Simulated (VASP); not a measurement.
Ni:

```
Ni
1.0
     0.00000    1.71044    1.71044
     1.71044    0.00000    1.71044
     1.71044    1.71044    0.00000
Ni
1
Direct
  0.00000 0.00000 0.00000
```

Base run:

* Program: VASP 6.6.1
* Functional: LDA
* Potentials or basis: VASP PAW LDA potentials, release 64 (Ni)
* Cutoff: 600 eV
* k mesh: 16 × 16 × 16
* Occupations: fermi-dirac, width 0.1 eV
* Spin: no spin polarisation

Its results: band gap on the k mesh zero (band 5 reaches 10.32 eV, above the bottom of band 6 at 9.24 eV); pressure 0.0 GPa.

**Question.** The run is repeated on the same cell with these changes: occupations from fermi-dirac, width 0.1 eV to fermi-dirac, width 0.03 eV. What comes out?

**Answer.** Band gap on the k mesh zero (band 5 reaches 10.32 eV, above the bottom of band 6 at 9.25 eV); pressure -0.7 GPa.

Caveats: the run has no spin polarisation.

Run times: of two timed runs behind this (LDA single point), the shorter needed 26 s of wall time and the longer 27 s, on one MPI rank of Intel Xeon 8259CL. Launch command: `mpirun -np 1 vasp_std > vasp.out`. The hosts were shared with other jobs.
